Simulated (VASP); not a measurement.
# Hf (Im-3m) in VASP: single point with r2SCAN+rVV10

Aim: the single point of Hf with r2SCAN+rVV10.

All numbers are computed with VASP 6.6.1; they aren't measurements. Logs are shortened: lines on timing, memory, paths and dates and some standing lists are left out, and cuts for length are marked.

## 1. The cell of the first run

It takes space group Im-3m (No. 229, cubic). Conventional cell: a = 3.610 Å, b = 3.610 Å, c = 3.610 Å, α = 90.00°, β = 90.00°, γ = 90.00°. Within 4.1 Å of Hf (site symmetry m-3m) lie 14 Hf at 3.13 to 3.61 Å.

This isn't the form of Hf at room conditions, which is hcp.

## 2. Single point, r2SCAN+rVV10

POSCAR reads:

```
Hf
1.0
   -1.8050000000      1.8050000000      1.8050000000
    1.8050000000     -1.8050000000      1.8050000000
    1.8050000000      1.8050000000     -1.8050000000
Hf
1
Direct
    0.0000000000      0.0000000000      0.0000000000
```

INCAR.step1 reads:

```
SYSTEM = Hf
ALGO = Normal ; EDIFF = 1E-5
ENCUT = 550 ; GGA = PE
GGA_COMPAT = .FALSE. ; ISMEAR = 0
LASPH = .TRUE. ; LCHARG = .FALSE.
LREAL = .FALSE. ; LWAVE = .TRUE.
NBANDS = 11 ; NELM = 120
PREC = Accurate ; SIGMA = 0.1
```

INCAR.step2 reads:

```
SYSTEM = Hf
ALGO = Normal ; BPARAM = 11.95
CPARAM = 0.0093 ; EDIFF = 1E-6
ENCUT = 550 ; GGA_COMPAT = .FALSE.
ISIF = 2 ; ISMEAR = 0
ISTART = 1 ; IVDW_NL = 2
LASPH = .TRUE. ; LCHARG = .TRUE.
LELF = .TRUE. ; LMIXTAU = .TRUE.
LREAL = .FALSE. ; LUSE_VDW = .TRUE.
LVHAR = .TRUE. ; LWAVE = .FALSE.
METAGGA = R2SCAN ; NBANDS = 11
NELM = 120 ; PREC = Accurate
SIGMA = 0.1
```

KPOINTS reads:

```
k-points
0
G
  8 8 8
  0 0 0
```

Potentials or basis: VASP PAW PBE potentials, release 64 (Hf_pv).

Run with:

```
$ cat potpaw_PBE.64/Hf_pv/POTCAR > POTCAR
$ cp INCAR.step1 INCAR
$ mpirun -np 1 vasp_std > vasp.out
$ cp INCAR.step2 INCAR
$ mpirun -np 1 vasp_std > vasp.out
```

OUTCAR:

```text
SYSTEM = Hf
   BPARAM = 11.95
   EDIFF = 1E-6
   ENCUT = 550
   ISIF = 2
   ISMEAR = 0
   ISTART = 1
   IVDW_NL = 2
   LASPH = .TRUE.
   LREAL = .FALSE.
   METAGGA = R2SCAN
   NELM = 120
   PREC = Accurate

 ion  position               nearest neighbor table
   1  0.000  0.000  0.000-

  LATTYP: Found a body centered cubic cell.
 ALAT       =     3.6100000000

  Lattice vectors:

 A1 = (  -1.8050000000,   1.8050000000,   1.8050000000)
 A2 = (   1.8050000000,  -1.8050000000,   1.8050000000)
 A3 = (   1.8050000000,   1.8050000000,  -1.8050000000)

Analysis of symmetry for initial positions (statically):
=====================================================================
 Subroutine PRICEL returns:
 Original cell was already a primitive cell.

 Routine SETGRP: Setting up the symmetry group for a
 body centered cubic supercell.

 Subroutine GETGRP returns: Found 48 space group operations
 (whereof 48 operations were pure point group operations)
 out of a pool of 48 trial point group operations.

The static configuration has the point symmetry O_h .

Analysis of symmetry for dynamics (positions and initial velocities):
=====================================================================
 Subroutine PRICEL returns:
 Original cell was already a primitive cell.

 Routine SETGRP: Setting up the symmetry group for a
 body centered cubic supercell.

 Subroutine GETGRP returns: Found 48 space group operations
 (whereof 48 operations were pure point group operations)
 out of a pool of 48 trial point group operations.

The dynamic configuration has the point symmetry O_h .

 Subroutine INISYM returns: Found 48 space group operations
 (whereof 48 operations are pure point group operations),
 and found     1 'primitive' translations

----------------------------------------------------------------------------------------

                                     Primitive cell

  volume of cell :      23.5229

  direct lattice vectors                    reciprocal lattice vectors
    -1.805000000  1.805000000  1.805000000     0.000000000  0.277008310  0.277008310
     1.805000000 -1.805000000  1.805000000     0.277008310  0.000000000  0.277008310
     1.805000000  1.805000000 -1.805000000     0.277008310  0.277008310  0.000000000

  length of vectors
     3.126351708  3.126351708  3.126351708     0.391748909  0.391748909  0.391748909

  position of ions in fractional coordinates (direct lattice)
     0.000000000  0.000000000  0.000000000

  ion indices of the primitive-cell ions
   primitive index   ion index
                 1           1

----------------------------------------------------------------------------------------

 KPOINTS: k-points

Automatic generation of k-mesh.
 Grid dimensions read from file:
 generate k-points for:    8    8    8

 Generating k-lattice:

  Cartesian coordinates                     Fractional coordinates (reciprocal lattice)
     0.000000000  0.034626039  0.034626039     0.125000000  0.000000000  0.000000000
     0.034626039  0.000000000  0.034626039     0.000000000  0.125000000  0.000000000
     0.034626039  0.034626039  0.000000000     0.000000000  0.000000000  0.125000000

  Length of vectors
     0.048968614  0.048968614  0.048968614

  Shift w.r.t. Gamma in fractional coordinates (k-lattice)
     0.000000000  0.000000000  0.000000000

 Subroutine IBZKPT returns following result:
 ===========================================

 Found     29 irreducible k-points:

 Following reciprocal coordinates:
            Coordinates               Weight
  0.000000  0.000000  0.000000      1.000000
  0.125000  0.000000  0.000000     12.000000
  0.250000  0.000000  0.000000     12.000000
  0.375000  0.000000  0.000000     12.000000
  0.500000  0.000000  0.000000      6.000000
  0.125000  0.125000  0.000000     24.000000
[... 16 lines left out ...]
 -0.250000  0.250000  0.250000      6.000000
 -0.375000  0.375000  0.250000     24.000000
 [... further k-points ...]
   k-points           NKPTS =     29   k-points in BZ     NKDIM =     29   number of bands    NBANDS=     11
   number of dos      NEDOS =    301   number of ions     NIONS =      1
   total plane-waves  NPLWV =  13824
   dimension x,y,z NGX =    24 NGY =   24 NGZ =   24
   dimension x,y,z NGXF=    48 NGYF=   48 NGZF=   48
   ions per type =               1
   NGX,Y,Z   is equivalent  to a cutoff of  12.76, 12.76, 12.76 a.u.
   NGXF,Y,Z  is equivalent  to a cutoff of  25.52, 25.52, 25.52 a.u.
 SYSTEM =  Hf
   PREC   = accura    normal or accurate (medium, high low for compatibility)
   ISTART =      1    job   : 0-new  1-cont  2-samecut
   ICHARG =      0    charge: 1-file 2-atom 10-const
   ISPIN  =      1    spin polarized calculation?
   LNONCOLLINEAR =      F non collinear calculations
   LSORBIT =      F    spin-orbit coupling
   LASPH  =      T    aspherical Exc in radial PAW
   ENCUT  =  550.0 eV  40.42 Ry    6.36 a.u.   5.98  5.98  5.98*2*pi/ulx,y,z
   NELM   =    120;   NELMIN=  2; NELMDL=  0     # of ELM steps
   EDIFF  = 0.1E-05   stopping-criterion for ELM
   LREAL  =      F    real-space projection
   EDIFFG = 0.1E-04   stopping-criterion for IOM
   NSW    =      0    number of steps for IOM
   IBRION =     -1    ionic relax: 0-MD 1-quasi-New 2-CG
   NFREE  =      0    steps in history (QN), initial steepest desc. (CG)
   ISIF   =      2    stress and relaxation
   ISYM   =      2    0-nonsym 1-usesym 2-fastsym
   POTIM  = 0.5000    time-step for ionic-motion
   TEBEG  =    0.0;   TEEND  =   0.0 temperature during run
   PSTRESS=    0.0 pullay stress
   NELECT =      10.0000    total number of electrons
   NUPDOWN=      -1.0000    fix difference up-down
   EMIN   =  10.00;   EMAX   =-10.00  energy-range for DOS
   EFERMI =   0.00;   METHOD = LEGACY
   ISMEAR =     0;   SIGMA  =   0.10  broadening in eV -4-tet -1-fermi 0-gaus
   EFERMI_NEDOS =   21; number of points for ismear=-14 and -15
   IALGO  =     38    algorithm
   IMIX   =      4    mixing-type and parameters
     AMIX     =   0.40;   BMIX     =  1.00
     AMIX_MAG =   1.60;   BMIX_MAG =  1.00
  volume/ion in A,a.u.               =      23.52       158.74
  Fermi-wavevector in a.u.,A,eV,Ry     =   1.230961  2.326179 20.616432  1.515265
  Thomas-Fermi vector in A             =   2.365789
   LORBIT       =      0    0 simple, 1 ext, 2 COOP (PROOUT), +10 PAW based schemes
   METAGGA = R2SCAN    functional components
   LHFCALC =     F    Hartree Fock is set to
   AEXX    =    0.0000 exact exchange contribution
   IVDW_NL    =     2    kernel type
   BPARAM     =11.9500
   IVDW    =     0    specifies the selected vdW correction
   LEPSILON=     F    determine dielectric tensor
   LRPA    =     F    only Hartree local field effects (RPA)
 non-spin polarized calculation
 Gauss-broadening in eV      SIGMA  =   0.10
  energy-cutoff  :      550.00
  volume of cell :       23.52
 maximum number of plane-waves:       703
   NGX = 11   NGY = 11   NGZ = 11

 number of electron      10.0000001 magnetization

 Free energy of the ion-electron system (eV)
  ---------------------------------------------------
  ext. energy  EPLUGINS =         0.00000000
  ---------------------------------------------------
  free energy    TOTEN  =       -44.73521359 eV

  energy without entropy =      -44.72214012  energy(sigma->0) =      -44.72867686

 E-fermi :   4.1269     XC(G=0): -11.9367

 val. band max:        4.1234325177   @ k =   0.1250   0.1250   0.1250
 cond. band min:       4.1406367556   @ k =   0.3750   0.1250   0.1250
 fundamental gap:      0.0172042379
 Fermi energy:         4.1268882626

 k-point     1 :       0.0000    0.0000    0.0000
  band No.  band energies     occupation
      1     -27.0420      2.00000
      2     -27.0420      2.00000
      3     -27.0420      2.00000
      4      -3.1204      2.00000
      5       5.8451      0.00000
      6       5.8451      0.00000
      7       5.8451      0.00000
      8       8.5248      0.00000
      9       8.5248      0.00000
     10      16.0753      0.00000
     11      17.8077      0.00000

 k-point     2 :       0.1250    0.0000    0.0000
  band No.  band energies     occupation
      1     -27.1518      2.00000
      2     -27.0762      2.00000
      3     -27.0424      2.00000
      4      -2.5667      2.00000
      5       5.4657      0.00000
      6       5.6179      0.00000
      7       6.3876      0.00000
      8       8.0609      0.00000
      9       8.5280      0.00000
     10      16.0752      0.00000
     11      18.2392      0.00000

 k-point     3 :       0.2500    0.0000    0.0000
  band No.  band energies     occupation
      1     -27.4083      2.00000
      2     -27.1579      2.00000
      3     -27.0435      2.00000
      4      -1.1322      2.00000
      5       4.6922      0.00000
      6       4.7497      0.00000
      7       7.9356      0.00000
      8       8.0383      0.00000
      9       8.6670      0.00000
     10      16.0747      0.00000
     11      17.7282      0.00000

 k-point     4 :       0.3750    0.0000    0.0000
  band No.  band energies     occupation
      1     -27.6536      2.00000
      2     -27.2384      2.00000
      3     -27.0447      2.00000
      4       0.3366      2.00000
      5       4.0525      1.70731
      6       4.3656      0.00074
      7       8.3990      0.00000
      8       9.0457      0.00000
      9      10.1525      0.00000
     10      15.5574      0.00000
     11      15.7497      0.00000
[... 239 lines left out ...]
 k-point    22 :       0.2500    0.2500    0.2500
  band No.  band energies     occupation
      1     -27.3954      2.00000
      2     -27.3954      2.00000
      3     -27.3954      2.00000
      4       3.4176      2.00000
      5       3.4176      2.00000
      6       3.4176      2.00000
      7       9.4675      0.00000
      8       9.4675      0.00000
      9       9.9636      0.00000
     10      15.3625      0.00000
     11      15.3625      0.00000

 k-point    23 :      -0.2500    0.2500    0.2500
  band No.  band energies     occupation
      1     -27.4215      2.00000
      2     -27.2836      2.00000
      3     -27.2836      2.00000
      4       0.5411      2.00000
      5       4.1553      0.68806
      6       6.0023      0.00000
      7       6.0023      0.00000
      8       7.8962      0.00000
      9       9.1808      0.00000
     10      16.0739      0.00000
     11      16.9829      0.00000

 k-point    24 :      -0.3750    0.3750    0.2500
  band No.  band energies     occupation
      1     -27.5705      2.00000
      2     -27.3706      2.00000
      3     -27.3044      2.00000
      4       1.7470      2.00000
      5       3.1042      2.00000
      6       6.0142      0.00000
      7       6.4958      0.00000
      8       9.1899      0.00000
      9       9.6649      0.00000
     10      16.0492      0.00000
     11      16.1247      0.00000

 [... further k-points ...]

------------------------ aborting loop because EDIFF is reached ----------------------------------------

  FORCE on cell =-STRESS in cart. coord.  units (eV):
  Direction    XX          YY          ZZ          XY          YZ          ZX
  --------------------------------------------------------------------------------------
  -------------------------------------------------------------------------------------
  Total       -1.0501894     -1.0501894     -1.0501894      0.0000000      0.0000000     -0.0000000
  in kB      -71.5297303    -71.5297303    -71.5297303      0.0000000      0.0000000     -0.0000000
  external PRESSURE =     -71.5297303 kB  Pullay stress =       0.0000000 kB

 VOLUME and BASIS-vectors are now :
 -----------------------------------------------------------------------------
  energy-cutoff  :      550.00
  volume of cell :       23.52
      direct lattice vectors                 reciprocal lattice vectors
    -1.805000000  1.805000000  1.805000000     0.000000000  0.277008310  0.277008310
     1.805000000 -1.805000000  1.805000000     0.277008310  0.000000000  0.277008310
     1.805000000  1.805000000 -1.805000000     0.277008310  0.277008310  0.000000000

 POSITION                                       TOTAL-FORCE (eV/Angst)
 -----------------------------------------------------------------------------------
      0.00000      0.00000      0.00000         0.000000      0.000000      0.000000
 -----------------------------------------------------------------------------------
    total drift:                                0.000000      0.000000     -0.000000

  FREE ENERGIE OF THE ION-ELECTRON SYSTEM (eV)
  ---------------------------------------------------
  free  energy   TOTEN  =       -44.7352135894 eV

  energy  without entropy=      -44.7221401249  energy(sigma->0) =      -44.72867686
```

It took 48 s on 1 thread of Intel Xeon 8481C, shared host; peak memory 0.22 GiB.

Results:

| Property | Result |
| --- | --- |
| Free energy | -44.7352 eV |
| Pressure | -7.2 GPa |
| Band gap on the k mesh | zero (bands 5 and 6 overlap by 2.43 eV) |

Caveat: the cell stands under tension; the PAW data sets were made with another functional, which shifts forces and pressure a little; spin-orbit coupling is left out, which moves the levels of the heavy elements.
